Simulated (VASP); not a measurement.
Wanted: the native input for a VASP 6.6.1 run.

- Task: single point
- Functional: PBE
- Potentials or basis: VASP PAW PBE potentials, release 64 (Ba_sv, Mg)
- Cutoff: 520 eV
- k mesh: 5 × 5 × 5
- Occupations: fermi-dirac, width 0.05 eV
- Spin: no spin polarisation
- Dipole correction: no
- Further INCAR settings: ALGO = Normal; EDIFF = 1e-06; NBANDS = 22

The structure of BaMg7 lies in POSCAR:

```
BaMg7
1.0
    7.0342387326      0.0000000000      0.0000000000
   -3.5171193662      6.0918294387      0.0000000000
    0.0000000000      0.0000000000      5.3744408341
Ba Mg
1 7
Direct
    0.0000000000      0.0000000000      0.5000000000
    0.6666666667      0.3333333333      0.0000000000
    0.6396500000      0.8198250000      0.0000000000
    0.1801750000      0.8198250000      0.0000000000
    0.1801750000      0.3603500000      0.0000000000
    0.4941580000      0.9883160000      0.5000000000
    0.4941580000      0.5058420000      0.5000000000
    0.0116840000      0.5058420000      0.5000000000
```

These files were run (other wordings do the same):

INCAR

```
PREC = Accurate
ENCUT = 520
EDIFF = 1E-6
ISMEAR = -1
SIGMA = 0.05
LREAL = False
LASPH = True
NELM = 60
ALGO = Normal
ISIF = 2
LWAVE = False
LCHARG = False
GGA = PE
NBANDS = 22
```

KPOINTS

```
regular mesh
0
Gamma
  5 5 5
```

Potentials or basis: VASP PAW PBE potentials, release 64 (Ba_sv, Mg).

Launch:

```console
$ cat potpaw_PBE.64/Ba_sv/POTCAR potpaw_PBE.64/Mg/POTCAR > POTCAR
$ mpirun -np 1 vasp_std > vasp.out
```

It gave:

```json
{
 "Pressure": "-0.9 GPa",
 "Largest force": "0.109 eV/Å",
 "Band gap on the k mesh": "zero (bands 12 and 13 overlap by 1.08 eV)"
}
```

Caveat: spin-orbit coupling is left out, which moves the levels of the heavy elements.

It took 47 s on 1 thread of Intel(R) Xeon(R) 6975P-C (Granite Rapids), with other jobs on the host, peak memory 0.35 GiB.
